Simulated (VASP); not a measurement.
# CeZn2Ni (P4/mmm) in VASP: single point with LDA

Aim: the single point of CeZn2Ni with LDA.

All numbers are computed with VASP 6.6.1; they aren't measurements. Logs are shortened: lines on timing, memory, paths and dates and some standing lists are left out, and cuts for length are marked.

## (1) The cell of the first run

It takes space group P4/mmm (No. 123, tetragonal). The conventional cell has a = 3.864 Å, b = 3.864 Å, c = 4.919 Å, α = 90.00°, β = 90.00°, γ = 90.00°. Ce (site symmetry 4/mmm) has 4 Ni at 2.73 Å and 8 Zn at 3.13 Å within 3.6 Å. Zn (site symmetry mmm) has 4 Zn at 2.73 Å and 4 Ce at 3.13 Å and 4 Ni at 3.13 Å within 3.6 Å. Within 3.6 Å of Ni (site symmetry 4/mmm) lie 4 Ce at 2.73 Å and 8 Zn at 3.13 Å.

## (2) Single point, LDA

The input, INCAR:

```
SYSTEM = CeZn2Ni
  ALGO = Normal
  EDIFF = 1E-6
  ENCUT = 600
  GGA_COMPAT = .FALSE.
  ISIF = 2
  ISMEAR = -1
  LASPH = .TRUE.
  LCHARG = .FALSE.
  LMAXMIX = 6
  LREAL = .FALSE.
  LWAVE = .FALSE.
  NBANDS = 31
  NELM = 200
  PREC = Accurate
  SIGMA = 0.05
```

The input, KPOINTS:

```
k-points
0
G
  5 5 4
  0 0 0
```

The input, POSCAR:

```
CeZn2Ni
1.0
    3.8643900000      0.0000000000      0.0000000000
    0.0000000000      3.8643900000      0.0000000000
    0.0000000000      0.0000000000      4.9192680000
Ce Zn Ni
1 2 1
Direct
    0.0000000000      0.0000000000      0.0000000000
    0.0000000000      0.5000000000      0.5000000000
    0.5000000000      0.0000000000      0.5000000000
    0.5000000000      0.5000000000      0.0000000000
```

Potentials or basis: VASP PAW LDA potentials, release 64 (Ce, Zn, Ni).

On the command line:

```console
> cat potpaw_LDA.64/Ce/POTCAR potpaw_LDA.64/Zn/POTCAR potpaw_LDA.64/Ni/POTCAR > POTCAR
> mpirun -np 1 vasp_std > vasp.out
```

OUTCAR:

```text
SYSTEM = CeZn2Ni
   EDIFF = 1E-6
   ENCUT = 600
   ISIF = 2
   ISMEAR = -1
   LASPH = .TRUE.
   LREAL = .FALSE.
   NELM = 200
   PREC = Accurate

 ion  position               nearest neighbor table
   1  0.000  0.000  0.000-   4 2.73   4 2.73   4 2.73   4 2.73
   2  0.000  0.500  0.500-   3 2.73   3 2.73   3 2.73   3 2.73
   3  0.500  0.000  0.500-   2 2.73   2 2.73   2 2.73   2 2.73
   4  0.500  0.500  0.000-   1 2.73   1 2.73   1 2.73   1 2.73

  LATTYP: Found a simple tetragonal cell.
 ALAT       =     3.8643900000
 C/A-ratio  =     1.2729740011

  Lattice vectors:

 A1 = (   3.8643900000,   0.0000000000,   0.0000000000)
 A2 = (   0.0000000000,   3.8643900000,   0.0000000000)
 A3 = (   0.0000000000,   0.0000000000,   4.9192680000)

Analysis of symmetry for initial positions (statically):
=====================================================================
 Subroutine PRICEL returns:
 Original cell was already a primitive cell.

 Routine SETGRP: Setting up the symmetry group for a
 simple tetragonal supercell.

 Subroutine GETGRP returns: Found 16 space group operations
 (whereof 16 operations were pure point group operations)
 out of a pool of 16 trial point group operations.

The static configuration has the point symmetry D_4h.

Analysis of symmetry for dynamics (positions and initial velocities):
=====================================================================
 Subroutine PRICEL returns:
 Original cell was already a primitive cell.

 Routine SETGRP: Setting up the symmetry group for a
 simple tetragonal supercell.

 Subroutine GETGRP returns: Found 16 space group operations
 (whereof 16 operations were pure point group operations)
 out of a pool of 16 trial point group operations.

The dynamic configuration has the point symmetry D_4h.

 Subroutine INISYM returns: Found 16 space group operations
 (whereof 16 operations are pure point group operations),
 and found     1 'primitive' translations

----------------------------------------------------------------------------------------

                                     Primitive cell

  volume of cell :      73.4619

  direct lattice vectors                    reciprocal lattice vectors
     3.864390000  0.000000000  0.000000000     0.258773053  0.000000000  0.000000000
     0.000000000  3.864390000  0.000000000     0.000000000  0.258773053  0.000000000
     0.000000000  0.000000000  4.919268000     0.000000000  0.000000000  0.203282277

  length of vectors
     3.864390000  3.864390000  4.919268000     0.258773053  0.258773053  0.203282277

  position of ions in fractional coordinates (direct lattice)
     0.000000000  0.000000000  0.000000000
     0.000000000  0.500000000  0.500000000
     0.500000000  0.000000000  0.500000000
     0.500000000  0.500000000  0.000000000

  ion indices of the primitive-cell ions
   primitive index   ion index
                 1           1
                 2           2
                 3           3
                 4           4

----------------------------------------------------------------------------------------

 KPOINTS: k-points

Automatic generation of k-mesh.
 Grid dimensions read from file:
 generate k-points for:    5    5    4

 Generating k-lattice:

  Cartesian coordinates                     Fractional coordinates (reciprocal lattice)
     0.051754611  0.000000000  0.000000000     0.200000000  0.000000000  0.000000000
     0.000000000  0.051754611  0.000000000     0.000000000  0.200000000  0.000000000
     0.000000000  0.000000000  0.050820569     0.000000000  0.000000000  0.250000000

  Length of vectors
     0.051754611  0.051754611  0.050820569

  Shift w.r.t. Gamma in fractional coordinates (k-lattice)
     0.000000000  0.000000000  0.000000000

 Subroutine IBZKPT returns following result:
 ===========================================

 Found     18 irreducible k-points:

 Following reciprocal coordinates:
            Coordinates               Weight
  0.000000  0.000000  0.000000      1.000000
  0.200000  0.000000  0.000000      4.000000
  0.400000  0.000000  0.000000      4.000000
  0.200000  0.200000  0.000000      4.000000
  0.400000  0.200000  0.000000      8.000000
  0.400000  0.400000  0.000000      4.000000
[... 10 lines left out ...]
  0.400000  0.200000  0.500000      8.000000
  0.400000  0.400000  0.500000      4.000000
   k-points           NKPTS =     18   k-points in BZ     NKDIM =     18   number of bands    NBANDS=     31
   number of dos      NEDOS =    301   number of ions     NIONS =      4
   total plane-waves  NPLWV =  40960
   dimension x,y,z NGX =    32 NGY =   32 NGZ =   40
   dimension x,y,z NGXF=    64 NGYF=   64 NGZF=   80
   ions per type =               1   2   1
   NGX,Y,Z   is equivalent  to a cutoff of  13.77, 13.77, 13.52 a.u.
   NGXF,Y,Z  is equivalent  to a cutoff of  27.53, 27.53, 27.04 a.u.
 SYSTEM =  CeZn2Ni
   PREC   = accura    normal or accurate (medium, high low for compatibility)
   ISTART =      0    job   : 0-new  1-cont  2-samecut
   ICHARG =      2    charge: 1-file 2-atom 10-const
   ISPIN  =      1    spin polarized calculation?
   LNONCOLLINEAR =      F non collinear calculations
   LSORBIT =      F    spin-orbit coupling
   LASPH  =      T    aspherical Exc in radial PAW
   ENCUT  =  600.0 eV  44.10 Ry    6.64 a.u.   7.72  7.72  9.83*2*pi/ulx,y,z
   NELM   =    200;   NELMIN=  2; NELMDL= -5     # of ELM steps
   EDIFF  = 0.1E-05   stopping-criterion for ELM
   LREAL  =      F    real-space projection
   EDIFFG = 0.1E-04   stopping-criterion for IOM
   NSW    =      0    number of steps for IOM
   IBRION =     -1    ionic relax: 0-MD 1-quasi-New 2-CG
   NFREE  =      0    steps in history (QN), initial steepest desc. (CG)
   ISIF   =      2    stress and relaxation
   ISYM   =      2    0-nonsym 1-usesym 2-fastsym
   POTIM  = 0.5000    time-step for ionic-motion
   TEBEG  =    0.0;   TEEND  =   0.0 temperature during run
   PSTRESS=    0.0 pullay stress
   NELECT =      46.0000    total number of electrons
   NUPDOWN=      -1.0000    fix difference up-down
   EMIN   =  10.00;   EMAX   =-10.00  energy-range for DOS
   EFERMI =   0.00;   METHOD = LEGACY
   ISMEAR =    -1;   SIGMA  =   0.05  broadening in eV -4-tet -1-fermi 0-gaus
   EFERMI_NEDOS =   21; number of points for ismear=-14 and -15
   IALGO  =     38    algorithm
   IMIX   =      4    mixing-type and parameters
     AMIX     =   0.40;   BMIX     =  1.00
     AMIX_MAG =   1.60;   BMIX_MAG =  1.00
  volume/ion in A,a.u.               =      18.37       123.94
  Fermi-wavevector in a.u.,A,eV,Ry     =   1.400576  2.646705 26.689363  1.961613
  Thomas-Fermi vector in A             =   2.523523
   LORBIT       =      0    0 simple, 1 ext, 2 COOP (PROOUT), +10 PAW based schemes
   GGA     = CA    functional components
   LHFCALC =     F    Hartree Fock is set to
   AEXX    =    0.0000 exact exchange contribution
   IVDW    =     0    specifies the selected vdW correction
   LEPSILON=     F    determine dielectric tensor
   LRPA    =     F    only Hartree local field effects (RPA)
 non-spin polarized calculation
  energy-cutoff  :      600.00
  volume of cell :       73.46
 maximum number of plane-waves:      2468
 NGX is ok and might be reduce to    32

 number of electron      45.9999992 magnetization

 Free energy of the ion-electron system (eV)
  ---------------------------------------------------
  ext. energy  EPLUGINS =         0.00000000
  ---------------------------------------------------
  free energy    TOTEN  =       -17.21917776 eV

  energy without entropy =      -17.16427095  energy(sigma->0) =      -17.19172436

 E-fermi :   5.3648     XC(G=0): -11.5857

 val. band max:        5.3628725158   @ k =   0.2000   0.2000   0.0000
 cond. band min:       5.3704117958   @ k =   0.0000   0.0000   0.5000
 fundamental gap:      0.0075392800
 Fermi energy:         5.3647653867

 k-point     1 :       0.0000    0.0000    0.0000
  band No.  band energies     occupation
      1     -28.8702      2.00000
      2     -11.8231      2.00000
      3     -11.5504      2.00000
      4     -11.5504      2.00000
      5      -2.5432      2.00000
      6      -2.1909      2.00000
[... 23 lines left out ...]
     30       6.4758      0.00000
     31       7.8976      0.00000

 k-point     2 :       0.2000    0.0000    0.0000
  band No.  band energies     occupation
      1     -28.8550      2.00000
      2     -11.8035      2.00000
      3     -11.7870      2.00000
      4     -11.5498      2.00000
      5      -2.2402      2.00000
      6      -2.1092      2.00000
[... 23 lines left out ...]
     30       6.0047      0.00001
     31       7.7646      0.00000

 k-point     3 :       0.4000    0.0000    0.0000
  band No.  band energies     occupation
      1     -28.8301      2.00000
      2     -12.1398      2.00000
      3     -11.7714      2.00000
      4     -11.5489      2.00000
      5      -1.8884      2.00000
      6      -1.8745      2.00000
[... 23 lines left out ...]
     30       5.8727      0.00008
     31       6.5728      0.00000

 k-point     4 :       0.2000    0.2000    0.0000
  band No.  band energies     occupation
      1     -28.8410      2.00000
      2     -11.8005      2.00000
      3     -11.7834      2.00000
      4     -11.7345      2.00000
      5      -2.1923      2.00000
      6      -1.9876      2.00000
[... 431 lines left out ...]
     30       6.1054      0.00000
     31       6.4916      0.00000

 k-point    17 :       0.4000    0.2000    0.5000
  band No.  band energies     occupation
      1     -28.8163      2.00000
      2     -12.0748      2.00000
      3     -11.8256      2.00000
      4     -11.7269      2.00000
      5      -2.0187      2.00000
      6      -1.8930      2.00000
[... 23 lines left out ...]
     30       6.0503      0.00000
     31       6.3773      0.00000

 k-point    18 :       0.4000    0.4000    0.5000
  band No.  band energies     occupation
      1     -28.7971      2.00000
      2     -12.0116      2.00000
      3     -11.9886      2.00000
      4     -11.7685      2.00000
      5      -2.0751      2.00000
      6      -1.9862      2.00000
[... 23 lines left out ...]
     30       6.0256      0.00000
     31       6.3174      0.00000

------------------------ aborting loop because EDIFF is reached ----------------------------------------

  FORCE on cell =-STRESS in cart. coord.  units (eV):
  Direction    XX          YY          ZZ          XY          YZ          ZX
  --------------------------------------------------------------------------------------
  -------------------------------------------------------------------------------------
  Total       -3.3007378     -3.3007378     -2.4000834      0.0000000     -0.0000000      0.0000000
  in kB      -71.9878530    -71.9878530    -52.3449197      0.0000000     -0.0000000      0.0000000
  external PRESSURE =     -65.4402086 kB  Pullay stress =       0.0000000 kB

 VOLUME and BASIS-vectors are now :
 -----------------------------------------------------------------------------
  energy-cutoff  :      600.00
  volume of cell :       73.46
      direct lattice vectors                 reciprocal lattice vectors
     3.864390000  0.000000000  0.000000000     0.258773053  0.000000000  0.000000000
     0.000000000  3.864390000  0.000000000     0.000000000  0.258773053  0.000000000
     0.000000000  0.000000000  4.919268000     0.000000000  0.000000000  0.203282277

 POSITION                                       TOTAL-FORCE (eV/Angst)
 -----------------------------------------------------------------------------------
      0.00000      0.00000      0.00000         0.000000      0.000000      0.000000
      0.00000      1.93220      2.45963         0.000000      0.000000      0.000000
      1.93220      0.00000      2.45963         0.000000      0.000000      0.000000
      1.93220      1.93220      0.00000         0.000000      0.000000      0.000000
 -----------------------------------------------------------------------------------
    total drift:                                0.000000     -0.000000     -0.000000

  FREE ENERGIE OF THE ION-ELECTRON SYSTEM (eV)
  ---------------------------------------------------
  free  energy   TOTEN  =       -17.2191777568 eV

  energy  without entropy=      -17.1642709543  energy(sigma->0) =      -17.19172436
```

Run time: 2.9 min. Hardware: 1 thread of Intel Xeon 8481C, shared host; peak memory 0.21 GiB.

Results:

```
Free energy            : -17.2192 eV
Pressure               : -6.5 GPa
Band gap on the k mesh : zero (bands 23 and 24 overlap by 0.21 eV)
```

Levels at points of the mesh, in eV from the Fermi level:
```
           k point  band 21  band 22  band 23  band 24  band 25  band 26
(0.00, 0.00, 0.00)    -0.66    -0.47     0.11     0.19     0.19     0.23
(0.00, 0.00, 0.50)    -1.93     0.01     0.20     0.25     0.25     0.40
```

Caveat: the cell stands under tension; spin-orbit coupling is left out, which moves the levels of the heavy elements; semilocal functionals describe open f shells poorly, which spoils levels, moments and volumes. Spin polarisation is off, so any magnetic state and its effect on volume and gap are missing.
